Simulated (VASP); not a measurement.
# Mg5ZnS6 (P31m) in VASP: single point with r2SCAN

Aim: the single point of Mg5ZnS6 with r2SCAN.

Everything below comes from runs of VASP 6.6.1. Logs are shortened: lines on timing, memory, paths and dates and some standing lists are left out, and cuts for length are marked.

## Step 1: The cell of the first run

Symmetry: P31m, No. 157, trigonal system. The conventional cell has a = 6.960 Å, b = 6.960 Å, c = 6.470 Å, α = 90.00°, β = 90.00°, γ = 120.00°. Within 3.2 Å of Mg (site symmetry m) lie 4 S at 2.45 to 2.47 Å. Mg (site symmetry 3) has 4 S at 2.47 to 2.48 Å within 3.3 Å. Zn (site symmetry 3m) has 4 S at 2.37 to 2.38 Å within 3.1 Å. Within 3.1 Å of S (site symmetry m) lie 1 Zn at 2.38 Å and 3 Mg at 2.47 to 2.48 Å. Within 3.2 Å of S (site symmetry 3) lie 4 Mg at 2.45 to 2.47 Å. Within 3.1 Å of S (site symmetry 3m) lie 1 Zn at 2.37 Å and 3 Mg at 2.45 Å.

## Step 2: Single point, r2SCAN

The input, POSCAR:

```
Mg5ZnS6
1.0
    6.9595103975      0.0000000000      0.0000000000
   -3.4797551988      6.0271128022      0.0000000000
    0.0000000000      0.0000000000      6.4698922000
Mg Zn S
5 1 6
Direct
    0.0000000000      0.6698280000      0.0024080000
    0.6698280000      0.0000000000      0.0024080000
    0.3301720000      0.3301720000      0.0024080000
    0.3333333333      0.6666666667      0.5029450000
    0.6666666667      0.3333333333      0.5029450000
    0.0000000000      0.0000000000      0.5042070000
    0.0000000000      0.6768880000      0.3846750000
    0.6768880000      0.0000000000      0.3846750000
    0.3231120000      0.3231120000      0.3846750000
    0.3333333333      0.6666666667      0.8842660000
    0.0000000000      0.0000000000      0.8701200000
    0.6666666667      0.3333333333      0.8842660000
```

The input, INCAR.step1:

```
PREC = Accurate
ENCUT = 520
ISMEAR = 0
SIGMA = 0.02
LREAL = F
LASPH = T
NELM = 100
NBANDS = 41
GGA = PE
ALGO = Normal
EDIFF = 1E-4
LWAVE = T
LCHARG = F
```

The input, INCAR.step2:

```
PREC = Accurate
ENCUT = 520
EDIFF = 1E-6
ISMEAR = 0
SIGMA = 0.02
LREAL = F
LASPH = T
NELM = 100
ALGO = Normal
ISIF = 2
LWAVE = F
LCHARG = F
METAGGA = R2SCAN
LMIXTAU = T
NBANDS = 41
ISTART = 1
```

The input, KPOINTS:

```
Automatic mesh
0
Gamma
  6 6 4
```

Potentials or basis: VASP PAW PBE potentials, release 64 (Mg, Zn, S).

Launch:

```sh
cat potpaw_PBE.64/Mg/POTCAR potpaw_PBE.64/Zn/POTCAR potpaw_PBE.64/S/POTCAR > POTCAR
cp INCAR.step1 INCAR
mpirun -np 1 vasp_std > vasp.out
cp INCAR.step2 INCAR
mpirun -np 1 vasp_std > vasp.out
```

OUTCAR:

```text
PREC = Accurate
   ENCUT = 520
   EDIFF = 1E-6
   ISMEAR = 0
   LREAL = F
   LASPH = T
   NELM = 100
   ISIF = 2
   METAGGA = R2SCAN
   ISTART = 1

 ion  position               nearest neighbor table
   1  0.000  0.670  0.002-  11 2.45  10 2.45  12 2.45   7 2.47
   2  0.670  0.000  0.002-  11 2.45  12 2.45  10 2.45   8 2.47
   3  0.330  0.330  0.002-  11 2.45  12 2.45  10 2.45   9 2.47
   4  0.333  0.667  0.503-  10 2.47   7 2.48   8 2.48   9 2.48
   5  0.667  0.333  0.503-  12 2.47   8 2.48   7 2.48   9 2.48
   6  0.000  0.000  0.504-  11 2.37   8 2.38   9 2.38   7 2.38
   7  0.000  0.677  0.385-   6 2.38   1 2.47   4 2.48   5 2.48
   8  0.677  0.000  0.385-   6 2.38   2 2.47   5 2.48   4 2.48
   9  0.323  0.323  0.385-   6 2.38   3 2.47   5 2.48   4 2.48
  10  0.333  0.667  0.884-   1 2.45   2 2.45   3 2.45   4 2.47
  11  0.000  0.000  0.870-   6 2.37   2 2.45   3 2.45   1 2.45
  12  0.667  0.333  0.884-   2 2.45   1 2.45   3 2.45   5 2.47

  LATTYP: Found a hexagonal cell.
 ALAT       =     6.9595103975
 C/A-ratio  =     0.9296476089

  Lattice vectors:

 A1 = (   6.9595103975,   0.0000000000,   0.0000000000)
 A2 = (  -3.4797551988,   6.0271128022,   0.0000000000)
 A3 = (   0.0000000000,   0.0000000000,   6.4698922000)

Analysis of symmetry for initial positions (statically):
=====================================================================
 Subroutine PRICEL returns:
 Original cell was already a primitive cell.

 Routine SETGRP: Setting up the symmetry group for a
 hexagonal supercell.

 Subroutine GETGRP returns: Found  6 space group operations
 (whereof  6 operations were pure point group operations)
 out of a pool of 24 trial point group operations.

The static configuration has the point symmetry C_3v.

Analysis of symmetry for dynamics (positions and initial velocities):
=====================================================================
 Subroutine PRICEL returns:
 Original cell was already a primitive cell.

 Routine SETGRP: Setting up the symmetry group for a
 hexagonal supercell.

 Subroutine GETGRP returns: Found  6 space group operations
 (whereof  6 operations were pure point group operations)
 out of a pool of 24 trial point group operations.

The dynamic configuration has the point symmetry C_3v.

 Subroutine INISYM returns: Found  6 space group operations
 (whereof  6 operations are pure point group operations),
 and found     1 'primitive' translations

----------------------------------------------------------------------------------------

                                     Primitive cell

  volume of cell :     271.3845

  direct lattice vectors                    reciprocal lattice vectors
     6.959510397  0.000000000  0.000000000     0.143688269  0.082958461  0.000000000
    -3.479755199  6.027112802  0.000000000     0.000000000  0.165916921  0.000000000
     0.000000000  0.000000000  6.469892200     0.000000000  0.000000000  0.154562081

  length of vectors
     6.959510397  6.959510398  6.469892200     0.165916921  0.165916921  0.154562081

  position of ions in fractional coordinates (direct lattice)
     0.000000000  0.669828000  0.002408000
     0.669828000  0.000000000  0.002408000
     0.330172000  0.330172000  0.002408000
     0.333333333  0.666666667  0.502945000
     0.666666667  0.333333333  0.502945000
     0.000000000  0.000000000  0.504207000
     0.000000000  0.676888000  0.384675000
     0.676888000  0.000000000  0.384675000
     0.323112000  0.323112000  0.384675000
     0.333333333  0.666666667  0.884266000
     0.000000000  0.000000000  0.870120000
     0.666666667  0.333333333  0.884266000

  ion indices of the primitive-cell ions
   primitive index   ion index
                 1           1
                 2           2
                 3           3
                 4           4
                 5           5
                 6           6
                 7           7
                 8           8
                 9           9
                10          10
                11          11
                12          12

----------------------------------------------------------------------------------------

 KPOINTS: Automatic mesh

Automatic generation of k-mesh.
 Grid dimensions read from file:
 generate k-points for:    6    6    4

 Generating k-lattice:

  Cartesian coordinates                     Fractional coordinates (reciprocal lattice)
     0.023948045  0.013826410  0.000000000     0.166666667  0.000000000  0.000000000
     0.000000000  0.027652820  0.000000000     0.000000000  0.166666667  0.000000000
     0.000000000  0.000000000  0.038640520     0.000000000  0.000000000  0.250000000

  Length of vectors
     0.027652820  0.027652820  0.038640520

  Shift w.r.t. Gamma in fractional coordinates (k-lattice)
     0.000000000  0.000000000  0.000000000

 Subroutine IBZKPT returns following result:
 ===========================================

 Found     24 irreducible k-points:

 Following reciprocal coordinates:
            Coordinates               Weight
  0.000000  0.000000  0.000000      1.000000
  0.166667  0.000000  0.000000      6.000000
  0.333333  0.000000  0.000000      6.000000
  0.500000 -0.000000  0.000000      3.000000
  0.166667  0.166667  0.000000      6.000000
  0.333333  0.166667  0.000000     12.000000
[... 16 lines left out ...]
  0.333333  0.166667  0.500000     12.000000
  0.333333  0.333333  0.500000      2.000000
   k-points           NKPTS =     24   k-points in BZ     NKDIM =     24   number of bands    NBANDS=     41
   number of dos      NEDOS =    301   number of ions     NIONS =     12
   total plane-waves  NPLWV = 139968
   dimension x,y,z NGX =    54 NGY =   54 NGZ =   48
   dimension x,y,z NGXF=   108 NGYF=  108 NGZF=   96
   ions per type =               5   1   6
   NGX,Y,Z   is equivalent  to a cutoff of  12.90, 12.90, 12.33 a.u.
   NGXF,Y,Z  is equivalent  to a cutoff of  25.80, 25.80, 24.67 a.u.
 SYSTEM =  unknown system
   PREC   = accura    normal or accurate (medium, high low for compatibility)
   ISTART =      1    job   : 0-new  1-cont  2-samecut
   ICHARG =      0    charge: 1-file 2-atom 10-const
   ISPIN  =      1    spin polarized calculation?
   LNONCOLLINEAR =      F non collinear calculations
   LSORBIT =      F    spin-orbit coupling
   LASPH  =      T    aspherical Exc in radial PAW
   ENCUT  =  520.0 eV  38.22 Ry    6.18 a.u.  12.94 12.94 12.03*2*pi/ulx,y,z
   NELM   =    100;   NELMIN=  2; NELMDL=  0     # of ELM steps
   EDIFF  = 0.1E-05   stopping-criterion for ELM
   LREAL  =      F    real-space projection
   EDIFFG = 0.1E-04   stopping-criterion for IOM
   NSW    =      0    number of steps for IOM
   IBRION =     -1    ionic relax: 0-MD 1-quasi-New 2-CG
   NFREE  =      0    steps in history (QN), initial steepest desc. (CG)
   ISIF   =      2    stress and relaxation
   ISYM   =      2    0-nonsym 1-usesym 2-fastsym
   POTIM  = 0.5000    time-step for ionic-motion
   TEBEG  =    0.0;   TEEND  =   0.0 temperature during run
   PSTRESS=    0.0 pullay stress
   NELECT =      58.0000    total number of electrons
   NUPDOWN=      -1.0000    fix difference up-down
   EMIN   =  10.00;   EMAX   =-10.00  energy-range for DOS
   EFERMI =   0.00;   METHOD = LEGACY
   ISMEAR =     0;   SIGMA  =   0.02  broadening in eV -4-tet -1-fermi 0-gaus
   EFERMI_NEDOS =   21; number of points for ismear=-14 and -15
   IALGO  =     38    algorithm
   IMIX   =      4    mixing-type and parameters
     AMIX     =   0.40;   BMIX     =  1.00
     AMIX_MAG =   1.60;   BMIX_MAG =  1.00
  volume/ion in A,a.u.               =      22.62       152.62
  Fermi-wavevector in a.u.,A,eV,Ry     =   0.978789  1.849643 13.034765  0.958028
  Thomas-Fermi vector in A             =   2.109592
   LORBIT       =      0    0 simple, 1 ext, 2 COOP (PROOUT), +10 PAW based schemes
   METAGGA = R2SCAN    functional components
   LHFCALC =     F    Hartree Fock is set to
   AEXX    =    0.0000 exact exchange contribution
   IVDW    =     0    specifies the selected vdW correction
   LEPSILON=     F    determine dielectric tensor
   LRPA    =     F    only Hartree local field effects (RPA)
 non-spin polarized calculation
 Gauss-broadening in eV      SIGMA  =   0.02
  energy-cutoff  :      520.00
  volume of cell :      271.38
 maximum number of plane-waves:      7324
 NGX is ok and might be reduce to    54

 number of electron      57.9999988 magnetization

 Free energy of the ion-electron system (eV)
  ---------------------------------------------------
  ext. energy  EPLUGINS =         0.00000000
  ---------------------------------------------------
  free energy    TOTEN  =       -96.10077050 eV

  energy without entropy =      -96.10077050  energy(sigma->0) =      -96.10077050

 E-fermi :   1.0155     XC(G=0):  -8.9160

 val. band max:        0.8922895213   @ k =   0.0000   0.0000   0.0000
 cond. band min:       4.6587504466   @ k =   0.0000   0.0000   0.0000
 fundamental gap:      3.7664609253
 Fermi energy:         1.0154538999

 k-point     1 :       0.0000    0.0000    0.0000
  band No.  band energies     occupation
      1     -11.1832      2.00000
      2     -10.4350      2.00000
      3     -10.3288      2.00000
      4     -10.3288      2.00000
      5     -10.3007      2.00000
      6     -10.2069      2.00000
[... 33 lines left out ...]
     40       8.9371      0.00000
     41       8.9371      0.00000

 k-point     2 :       0.1667    0.0000    0.0000
  band No.  band energies     occupation
      1     -11.1364      2.00000
      2     -10.4299      2.00000
      3     -10.4075      2.00000
      4     -10.3778      2.00000
      5     -10.2524      2.00000
      6     -10.1938      2.00000
[... 33 lines left out ...]
     40       8.8680      0.00000
     41       9.0425      0.00000

 k-point     3 :       0.3333    0.0000    0.0000
  band No.  band energies     occupation
      1     -11.0075      2.00000
      2     -10.5907      2.00000
      3     -10.4470      2.00000
      4     -10.3524      2.00000
      5     -10.2353      2.00000
      6     -10.1941      2.00000
[... 33 lines left out ...]
     40       8.5479      0.00000
     41       8.7487      0.00000

 k-point     4 :       0.5000   -0.0000    0.0000
  band No.  band energies     occupation
      1     -10.8711      2.00000
      2     -10.7406      2.00000
      3     -10.4740      2.00000
      4     -10.3095      2.00000
      5     -10.2376      2.00000
      6     -10.2089      2.00000
[... 825 lines left out ...]
     40       8.2152      0.00000
     41       8.2608      0.00000

 k-point    23 :       0.3333    0.1667    0.5000
  band No.  band energies     occupation
      1     -10.6785      2.00000
      2     -10.5681      2.00000
      3     -10.4908      2.00000
      4     -10.4179      2.00000
      5     -10.4073      2.00000
      6     -10.3175      2.00000
[... 33 lines left out ...]
     40       8.2067      0.00000
     41       8.2841      0.00000

 k-point    24 :       0.3333    0.3333    0.5000
  band No.  band energies     occupation
      1     -10.6231      2.00000
      2     -10.5016      2.00000
      3     -10.4893      2.00000
      4     -10.4893      2.00000
      5     -10.3931      2.00000
      6     -10.3931      2.00000
[... 33 lines left out ...]
     40       8.1484      0.00000
     41       8.1484      0.00000

------------------------ aborting loop because EDIFF is reached ----------------------------------------

  FORCE on cell =-STRESS in cart. coord.  units (eV):
  Direction    XX          YY          ZZ          XY          YZ          ZX
  --------------------------------------------------------------------------------------
  -------------------------------------------------------------------------------------
  Total       -2.4754609     -2.4754609     -2.3468411      0.0000000     -0.0000000      0.0000000
  in kB      -14.6144204    -14.6144204    -13.8550854      0.0000000     -0.0000000      0.0000000
  external PRESSURE =     -14.3613087 kB  Pullay stress =       0.0000000 kB

 VOLUME and BASIS-vectors are now :
 -----------------------------------------------------------------------------
  energy-cutoff  :      520.00
  volume of cell :      271.38
      direct lattice vectors                 reciprocal lattice vectors
     6.959510397  0.000000000  0.000000000     0.143688269  0.082958461  0.000000000
    -3.479755199  6.027112802  0.000000000     0.000000000  0.165916921  0.000000000
     0.000000000  0.000000000  6.469892200     0.000000000  0.000000000  0.154562081

 POSITION                                       TOTAL-FORCE (eV/Angst)
 -----------------------------------------------------------------------------------
     -2.33084      4.03713      0.01558        -0.000588      0.001018     -0.005300
      4.66167      0.00000      0.01558         0.001176      0.000000     -0.005300
      1.14892      1.98998      0.01558        -0.000588     -0.001018     -0.005300
     -0.00000      4.01808      3.25400         0.000000      0.000000      0.005862
      3.47976      2.00904      3.25400        -0.000000      0.000000      0.005862
      0.00000      0.00000      3.26216         0.000000     -0.000000     -0.006668
     -2.35540      4.07968      2.48881        -0.014350      0.024855      0.008864
      4.71081      0.00000      2.48881         0.028700      0.000000      0.008864
      1.12435      1.94743      2.48881        -0.014350     -0.024855      0.008864
     -0.00000      4.01808      5.72111        -0.000000      0.000000      0.000669
      0.00000      0.00000      5.62958        -0.000000     -0.000000     -0.017085
      3.47976      2.00904      5.72111         0.000000      0.000000      0.000669
 -----------------------------------------------------------------------------------
    total drift:                               -0.000169     -0.000293     -0.035343

  FREE ENERGIE OF THE ION-ELECTRON SYSTEM (eV)
  ---------------------------------------------------
  free  energy   TOTEN  =       -96.1007704983 eV

  energy  without entropy=      -96.1007704983  energy(sigma->0) =      -96.10077050
```

Wall time 10 min (1 thread of Oxide Virtual Turin-like, shared host); peak memory 0.51 GiB.

Results:

```
Free energy            : -96.1008 eV
Pressure               : -1.4 GPa
Largest force          : 0.030 eV/Å
Band gap on the k mesh : 3.77 eV
```

Forces on the atoms (eV/Å):
```
Mg  -0.001  0.001 -0.005
Mg   0.001  0.000 -0.005
Mg  -0.001 -0.001 -0.005
Mg   0.000  0.000  0.006
Mg   0.000  0.000  0.006
Zn   0.000  0.000 -0.007
S   -0.014  0.025  0.009
S    0.029  0.000  0.009
S   -0.014 -0.025  0.009
S    0.000  0.000  0.001
S    0.000  0.000 -0.017
S    0.000  0.000  0.001
```

Stress tensor (GPa, compression positive):
```
-1.46  0.00  0.00
 0.00 -1.46  0.00
 0.00  0.00 -1.39
```

Caveat: the PAW data sets were made with another functional, which shifts forces and pressure a little. A k mesh can miss the band edges.
